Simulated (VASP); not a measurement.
**CdI2: dielectric tensor with PBE**

CdI2:

```
CELL_PARAMETERS angstrom
4.24682 0.00000 0.00000
-2.12341 3.67785 0.00000
0.00000 0.00000 20.69239
ATOMIC_POSITIONS crystal
Cd 0.66667 0.33333 0.33317
Cd 0.33333 0.66667 0.66683
Cd 0.00000 0.00000 0.00000
I 0.33333 0.66667 0.08310
I 0.33333 0.66667 0.41625
I 0.66667 0.33333 0.91690
I 0.66667 0.33333 0.58375
I 0.00000 0.00000 0.25006
I 0.00000 0.00000 0.74994
```

```yaml
Program: VASP 6.6.1
Task: dielectric tensor
Functional: PBE
Potentials_or_basis: VASP PAW PBE potentials, release 64 (Cd, I)
Cutoff: 400 eV
k_mesh: 6 × 6 × 2
Occupations: gaussian, width 0.01 eV
Spin: no spin polarisation
Dipole_correction: no
Further_INCAR_settings: ALGO = Normal; EDIFF = 1e-08
```

```yaml
Band_gap_on_the_k_mesh: 2.21 eV (least direct gap 2.34 eV)
Electronic_dielectric_tensor_diagonal: 5.65, 5.65, 4.64
Born_charges_mean_of_the_diagonal: Cd +2.54, +2.53 (each value once); I -1.27, -1.26 (each value once) e
```

Levels at points of the mesh, in eV from the valence-band top:
| k point | band 36 | band 37 | band 38 | band 39 | band 40 | band 41 | band 42 | band 43 |
| --- | --- | --- | --- | --- | --- | --- | --- | --- |
| (0.00, 0.00, 0.00) | -0.04 | -0.04 | -0.03 | -0.03 | 2.45 | 3.33 | 3.33 | 4.44 |
| (0.50, 0.00, 0.00) | -0.36 | -0.35 | -0.26 | -0.14 | 2.21 | 2.49 | 2.60 | 4.78 |
| (0.00, 0.00, 0.50) | -0.10 | -0.10 | -0.01 | -0.01 | 2.77 | 2.78 | 3.59 | 4.46 |
| (0.50, 0.00, 0.50) | -0.42 | -0.31 | -0.21 | -0.20 | 2.25 | 2.35 | 2.69 | 4.90 |

Electronic dielectric tensor:
```
5.65 0.00 0.00
0.00 5.65 0.00
0.00 0.00 4.64
```

Born effective charge tensors (e):
atom 1, Cd
```
2.97 0.00 0.00
0.00 2.97 0.00
0.00 0.00 1.68
```
atom 2, Cd
```
2.97 0.00 0.00
0.00 2.97 0.00
0.00 0.00 1.68
```
atom 3, Cd
```
2.96 0.00 0.00
0.00 2.96 0.00
0.00 0.00 1.66
```
atom 4, I
```
-1.49  0.00  0.00
 0.00 -1.49  0.00
 0.00  0.00 -0.84
```
atom 5, I
```
-1.47  0.00  0.00
 0.00 -1.47  0.00
 0.00  0.00 -0.85
```
atom 6, I
```
-1.49  0.00  0.00
 0.00 -1.49  0.00
 0.00  0.00 -0.84
```
atom 7, I
```
-1.47  0.00  0.00
 0.00 -1.47  0.00
 0.00  0.00 -0.85
```
atom 8, I
```
-1.49  0.00  0.00
 0.00 -1.49  0.00
 0.00  0.00 -0.83
```
atom 9, I
```
-1.49  0.00  0.00
 0.00 -1.49  0.00
 0.00  0.00 -0.83
```

It took 41 min on 1 thread of AMD EPYC 9R14 (Zen 4), on a shared host, peak memory 0.74 GiB.

Caveat: spin-orbit coupling is left out, which moves the levels of the heavy elements. A k mesh can miss the band edges.
